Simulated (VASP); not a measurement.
Write the native input for VASP 6.6.1 that does the following.

* Task: single point
* Functional: PBEsol
* Dispersion: D4
* Potentials or basis: VASP PAW PBE potentials, release 64 (Zr_sv)
* Cutoff: 400 eV
* k mesh: 6 × 6 × 1
* Occupations: methfessel-paxton, width 0.1 eV
* Spin: no spin polarisation
* Dipole correction: yes
* Further INCAR settings: ALGO = Normal; EDIFF = 1e-06; NBANDS = 84; NELMDL = -8

The structure of Zr lies in POSCAR:

```
Zr
1.0
    3.1783111588      5.5049964092      0.0000000000
   -6.3566223175      0.0000000000      0.0000000000
    0.0000000000      0.0000000000     21.9912758577
Zr
12
Direct
    0.1666666667      0.3333333333      0.3183080438
    0.1666666667      0.8333333333      0.3183080438
    0.6666666667      0.3333333333      0.3183080438
    0.6666666667      0.8333333333      0.3183080438
    0.3312261636      0.6725053848      0.4264481329
    0.3333333333      0.1666666667      0.4288268487
    0.8274946152      0.6587207789      0.4264481329
    0.8412792211      0.1687738364      0.4264481329
    0.1829528055      0.3521479686      0.5476916326
    0.1478520314      0.8308048369      0.5476916326
    0.6691951631      0.3170471945      0.5476916326
    0.6666666667      0.8333333333      0.5405580486
```

These files were run (other wordings do the same):

INCAR

```
PREC = Accurate
ENCUT = 400
EDIFF = 1E-6
ISMEAR = 1
SIGMA = 0.1
LREAL = F
LASPH = T
NELM = 120
ALGO = Normal
ISIF = 2
LWAVE = F
LCHARG = T
LDIPOL = T
IDIPOL = 3
DIPOL = 0.5 0.5 0.430
GGA = PS
IVDW = 13
LELF = T
LVHAR = T
LVACPOTAV = T
NBANDS = 84
GGA_COMPAT = F
NELMDL = -8
```

KPOINTS

```
regular mesh
0
Gamma
  6 6 1
```

Potentials or basis: VASP PAW PBE potentials, release 64 (Zr_sv).

Run with:

```sh
$ cat potpaw_PBE.64/Zr_sv/POTCAR > POTCAR
$ mpirun -np 1 vasp_std > vasp.out
```

It gave:

```yaml
Largest_force: 0.618 eV/Å
Band_gap_on_the_k_mesh: zero (bands 72 and 73 overlap by 0.96 eV)
Dispersion_energy_per_atom: -0.079 eV
```

Caveat: the PAW data sets were made with another functional, which shifts forces and pressure a little.

Run time: 23 min on 1 thread of Oxide Virtual Turin-like Processor (shared host), peak memory 0.62 GiB.
